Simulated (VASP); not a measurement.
# Ag in VASP: further runs

Ag is run at these levels: PBE; tasks: single point.

Everything below comes from runs of VASP 6.6.1. Logs are shortened: lines on timing, memory, paths and dates and some standing lists are left out, and cuts for length are marked.

### Step 1. The cell of the first run

The cell holds a slab with vacuum, 3 atoms: a = 2.932 Å, b = 2.932 Å, c = 19.789 Å, α = 90.00°, β = 90.00°, γ = 120.00°.

### Step 2. Single point, PBE

The input, INCAR:

```
SYSTEM = Ag
ALGO = Normal
DIPOL = 0.5 0.5 0.500
EDIFF = 1E-6
ENCUT = 400
GGA = PE
GGA_COMPAT = .FALSE.
IDIPOL = 3
ISIF = 2
ISMEAR = 0
LASPH = .TRUE.
LCHARG = .FALSE.
LDIPOL = .TRUE.
LREAL = .FALSE.
LWAVE = .FALSE.
NBANDS = 24
NELM = 120
NELMDL = -8
PREC = Accurate
SIGMA = 0.1
```

The input, KPOINTS:

```
k-points
0
G
  12 12 1
  0 0 0
```

The input, POSCAR:

```
Ag
1.0
    2.9324980985      0.0000000000      0.0000000000
   -1.4662490492      2.5396178498      0.0000000000
    0.0000000000      0.0000000000     19.7887493420
Ag
3
Direct
    0.6666666667      0.3333333333      0.3808106809
    0.3333333333      0.6666666667      0.5000000012
    0.0000000000      0.0000000000      0.6191893179
```

Potentials or basis: VASP PAW PBE potentials, release 64 (Ag).

Started as:

```console
$ cat potpaw_PBE.64/Ag/POTCAR > POTCAR
$ mpirun -np 1 vasp_std > vasp.out
```

OUTCAR:

```text
SYSTEM = Ag
   EDIFF = 1E-6
   ENCUT = 400
   GGA = PE
   ISIF = 2
   ISMEAR = 0
   LASPH = .TRUE.
   LREAL = .FALSE.
   NELM = 120
   NELMDL = -8
   PREC = Accurate

 ion  position               nearest neighbor table
   1  0.667  0.333  0.381-   2 2.90   2 2.90   2 2.90
   2  0.333  0.667  0.500-   3 2.90   3 2.90   3 2.90   1 2.90   1 2.90   1 2.90
   3  0.000  0.000  0.619-   2 2.90   2 2.90   2 2.90

  LATTYP: Found a hexagonal cell.
 ALAT       =     2.9324980985
 C/A-ratio  =     6.7480859927

  Lattice vectors:

 A1 = (   2.9324980985,   0.0000000000,   0.0000000000)
 A2 = (  -1.4662490492,   2.5396178498,   0.0000000000)
 A3 = (   0.0000000000,   0.0000000000,  19.7887493420)

Analysis of symmetry for initial positions (statically):
=====================================================================
 Subroutine PRICEL returns:
 Original cell was already a primitive cell.

 Routine SETGRP: Setting up the symmetry group for a
 hexagonal supercell.

 Subroutine GETGRP returns: Found 12 space group operations
 (whereof  6 operations were pure point group operations)
 out of a pool of 24 trial point group operations.

The static configuration has the point symmetry C_3v.
 The point group associated with its full space group is D_3d.

Analysis of symmetry for dynamics (positions and initial velocities):
=====================================================================
 Subroutine PRICEL returns:
 Original cell was already a primitive cell.

 Routine SETGRP: Setting up the symmetry group for a
 hexagonal supercell.

 Subroutine GETGRP returns: Found 12 space group operations
 (whereof  6 operations were pure point group operations)
 out of a pool of 24 trial point group operations.

The dynamic configuration has the point symmetry C_3v.
 The point group associated with its full space group is D_3d.

 Subroutine INISYM returns: Found 12 space group operations
 (whereof  6 operations are pure point group operations),
 and found     1 'primitive' translations

----------------------------------------------------------------------------------------

                                     Primitive cell

  volume of cell :     147.3752

  direct lattice vectors                    reciprocal lattice vectors
     2.932498098  0.000000000  0.000000000     0.341006189  0.196880015  0.000000000
    -1.466249049  2.539617850  0.000000000     0.000000000  0.393760030  0.000000000
     0.000000000  0.000000000 19.788749342     0.000000000  0.000000000  0.050533765

  length of vectors
     2.932498098  2.932498098 19.788749342     0.393760030  0.393760030  0.050533765

  position of ions in fractional coordinates (direct lattice)
     0.666666667  0.333333333  0.380810681
     0.333333333  0.666666667  0.500000001
     0.000000000  0.000000000  0.619189318

  ion indices of the primitive-cell ions
   primitive index   ion index
                 1           1
                 2           2
                 3           3

----------------------------------------------------------------------------------------

 KPOINTS: k-points

Automatic generation of k-mesh.
 Grid dimensions read from file:
 generate k-points for:   12   12    1

 Generating k-lattice:

  Cartesian coordinates                     Fractional coordinates (reciprocal lattice)
     0.028417182  0.016406668  0.000000000     0.083333333  0.000000000  0.000000000
     0.000000000  0.032813336  0.000000000     0.000000000  0.083333333  0.000000000
     0.000000000  0.000000000  0.050533765     0.000000000  0.000000000  1.000000000

  Length of vectors
     0.032813336  0.032813336  0.050533765

  Shift w.r.t. Gamma in fractional coordinates (k-lattice)
     0.000000000  0.000000000  0.000000000

 Subroutine IBZKPT returns following result:
 ===========================================

 Found     19 irreducible k-points:

 Following reciprocal coordinates:
            Coordinates               Weight
  0.000000  0.000000  0.000000      1.000000
  0.083333  0.000000  0.000000      6.000000
  0.166667  0.000000  0.000000      6.000000
  0.250000  0.000000  0.000000      6.000000
  0.333333 -0.000000  0.000000      6.000000
  0.416667  0.000000  0.000000      6.000000
[... 11 lines left out ...]
  0.333333  0.250000  0.000000     12.000000
  0.333333  0.333333  0.000000      2.000000
   k-points           NKPTS =     19   k-points in BZ     NKDIM =     19   number of bands    NBANDS=     24
   number of dos      NEDOS =    301   number of ions     NIONS =      3
   total plane-waves  NPLWV =  56000
   dimension x,y,z NGX =    20 NGY =   20 NGZ =  140
   dimension x,y,z NGXF=    40 NGYF=   40 NGZF=  280
   ions per type =               3
   NGX,Y,Z   is equivalent  to a cutoff of  11.34, 11.34, 11.76 a.u.
   NGXF,Y,Z  is equivalent  to a cutoff of  22.68, 22.68, 23.52 a.u.
 SYSTEM =  Ag
   PREC   = accura    normal or accurate (medium, high low for compatibility)
   ISTART =      0    job   : 0-new  1-cont  2-samecut
   ICHARG =      2    charge: 1-file 2-atom 10-const
   ISPIN  =      1    spin polarized calculation?
   LNONCOLLINEAR =      F non collinear calculations
   LSORBIT =      F    spin-orbit coupling
   LASPH  =      T    aspherical Exc in radial PAW
   ENCUT  =  400.0 eV  29.40 Ry    5.42 a.u.   4.78  4.78 32.27*2*pi/ulx,y,z
   NELM   =    120;   NELMIN=  2; NELMDL= -8     # of ELM steps
   EDIFF  = 0.1E-05   stopping-criterion for ELM
   LREAL  =      F    real-space projection
   EDIFFG = 0.1E-04   stopping-criterion for IOM
   NSW    =      0    number of steps for IOM
   IBRION =     -1    ionic relax: 0-MD 1-quasi-New 2-CG
   NFREE  =      0    steps in history (QN), initial steepest desc. (CG)
   ISIF   =      2    stress and relaxation
   ISYM   =      2    0-nonsym 1-usesym 2-fastsym
   POTIM  = 0.5000    time-step for ionic-motion
   TEBEG  =    0.0;   TEEND  =   0.0 temperature during run
   PSTRESS=    0.0 pullay stress
   NELECT =      33.0000    total number of electrons
   NUPDOWN=      -1.0000    fix difference up-down
   EMIN   =  10.00;   EMAX   =-10.00  energy-range for DOS
   EFERMI =   0.00;   METHOD = LEGACY
   ISMEAR =     0;   SIGMA  =   0.10  broadening in eV -4-tet -1-fermi 0-gaus
   EFERMI_NEDOS =   21; number of points for ismear=-14 and -15
   IALGO  =     38    algorithm
   IMIX   =      4    mixing-type and parameters
     AMIX     =   0.40;   BMIX     =  1.00
     AMIX_MAG =   1.60;   BMIX_MAG =  1.00
  volume/ion in A,a.u.               =      49.13       331.51
  Fermi-wavevector in a.u.,A,eV,Ry     =   0.994118  1.878611 13.446241  0.988271
  Thomas-Fermi vector in A             =   2.126047
   LORBIT       =      0    0 simple, 1 ext, 2 COOP (PROOUT), +10 PAW based schemes
   GGA     = PE    functional components
   LHFCALC =     F    Hartree Fock is set to
   AEXX    =    0.0000 exact exchange contribution
   IVDW    =     0    specifies the selected vdW correction
   LEPSILON=     F    determine dielectric tensor
   LRPA    =     F    only Hartree local field effects (RPA)
 non-spin polarized calculation
 Gauss-broadening in eV      SIGMA  =   0.10
  energy-cutoff  :      400.00
  volume of cell :      147.38
 maximum number of plane-waves:      2696
 NGX is ok and might be reduce to    20

 dipolmoment           0.000000      0.000000      0.000000 electrons x Angstroem

 number of electron      33.0000003 magnetization

 dipolmoment           0.000000      0.000000     -0.000001 electrons x Angstroem

 Free energy of the ion-electron system (eV)
  ---------------------------------------------------
  ext. energy  EPLUGINS =         0.00000000
  ---------------------------------------------------
  free energy    TOTEN  =        -7.43838520 eV

  energy without entropy =       -7.43196308  energy(sigma->0) =       -7.43517414

 E-fermi :   0.0040     XC(G=0):  -5.1456

 val. band max:       -0.1153157790   @ k =   0.3333   0.1667   0.0000
 cond. band min:       0.0561626972   @ k =   0.1667   0.0833   0.0000
 fundamental gap:      0.1714784762
 Fermi energy:         0.0040457764

 k-point     1 :       0.0000    0.0000    0.0000
  band No.  band energies     occupation
      1      -6.8816      2.00000
      2      -5.9351      2.00000
      3      -5.7780      2.00000
      4      -4.5762      2.00000
      5      -4.5762      2.00000
      6      -4.5467      2.00000
[... 16 lines left out ...]
     23       7.1892      0.00000
     24       7.3502      0.00000

 k-point     2 :       0.0833    0.0000    0.0000
  band No.  band energies     occupation
      1      -6.7017      2.00000
      2      -5.8199      2.00000
      3      -5.6221      2.00000
      4      -4.6429      2.00000
      5      -4.5494      2.00000
      6      -4.4904      2.00000
[... 16 lines left out ...]
     23       7.3509      0.00000
     24       7.4888      0.00000

 k-point     3 :       0.1667    0.0000    0.0000
  band No.  band energies     occupation
      1      -6.2250      2.00000
      2      -5.5624      2.00000
      3      -5.2638      2.00000
      4      -4.8268      2.00000
      5      -4.7203      2.00000
      6      -4.5128      2.00000
[... 16 lines left out ...]
     23       7.8343      0.00000
     24       7.9126      0.00000
[... 379 lines left out ...]
 k-point    18 :       0.3333    0.2500    0.0000
  band No.  band energies     occupation
      1      -5.4490      2.00000
      2      -5.2761      2.00000
      3      -5.1866      2.00000
      4      -5.0572      2.00000
      5      -4.6296      2.00000
      6      -4.5888      2.00000
[... 16 lines left out ...]
     23       7.5748      0.00000
     24       8.6211      0.00000

 k-point    19 :       0.3333    0.3333    0.0000
  band No.  band energies     occupation
      1      -5.2673      2.00000
      2      -5.2673      2.00000
      3      -5.2171      2.00000
      4      -4.8536      2.00000
      5      -4.8536      2.00000
      6      -4.3604      2.00000
[... 16 lines left out ...]
     23       6.8897      0.00000
     24       7.9657      0.00000

------------------------ aborting loop because EDIFF is reached ----------------------------------------

 vacuum level on the upper side and lower side of the slab       (xc-potential included)        -0.193        -0.193

  FORCE on cell =-STRESS in cart. coord.  units (eV):
  Direction    XX          YY          ZZ          XY          YZ          ZX
  --------------------------------------------------------------------------------------
  -------------------------------------------------------------------------------------
  Total       -0.6791759     -0.6791759     -0.0810591     -0.0000000      0.0000000      0.0000000
  in kB       -7.3836036     -7.3836036     -0.8812269     -0.0000000      0.0000000      0.0000000
  external PRESSURE =      -5.2161447 kB  Pullay stress =       0.0000000 kB

 VOLUME and BASIS-vectors are now :
 -----------------------------------------------------------------------------
  energy-cutoff  :      400.00
  volume of cell :      147.38
      direct lattice vectors                 reciprocal lattice vectors
     2.932498098  0.000000000  0.000000000     0.341006189  0.196880015  0.000000000
    -1.466249049  2.539617850  0.000000000     0.000000000  0.393760030  0.000000000
     0.000000000  0.000000000 19.788749342     0.000000000  0.000000000  0.050533765

 POSITION                                       TOTAL-FORCE (eV/Angst)
 -----------------------------------------------------------------------------------
      1.46625      0.84654      7.53577        -0.000000      0.000000     -0.013629
     -0.00000      1.69308      9.89437         0.000000     -0.000000      0.000000
      0.00000      0.00000     12.25298        -0.000000      0.000000      0.013629
 -----------------------------------------------------------------------------------
    total drift:                               -0.000000      0.000000     -0.000163

  FREE ENERGIE OF THE ION-ELECTRON SYSTEM (eV)
  ---------------------------------------------------
  free  energy   TOTEN  =        -7.4383852011 eV

  energy  without entropy=       -7.4319630806  energy(sigma->0) =       -7.43517414

 vacuum level on the upper side and lower side of the slab         4.348         4.348
```

It took 67 s on 1 thread of Intel Xeon 8481C, shared host; peak memory 0.22 GiB.

Results:

* Free energy: -7.4384 eV
* Largest force: 0.014 eV/Å
* Band gap on the k mesh: zero (an odd number of electrons rules out a gap without spin polarisation)

Forces on the atoms (eV/Å):
```
Ag   0.000  0.000 -0.014
Ag   0.000  0.000  0.000
Ag   0.000  0.000  0.014
```

[end of part 1 of 2]

The gap in the log of VASP goes by the Fermi energy; the results here count the filled bands.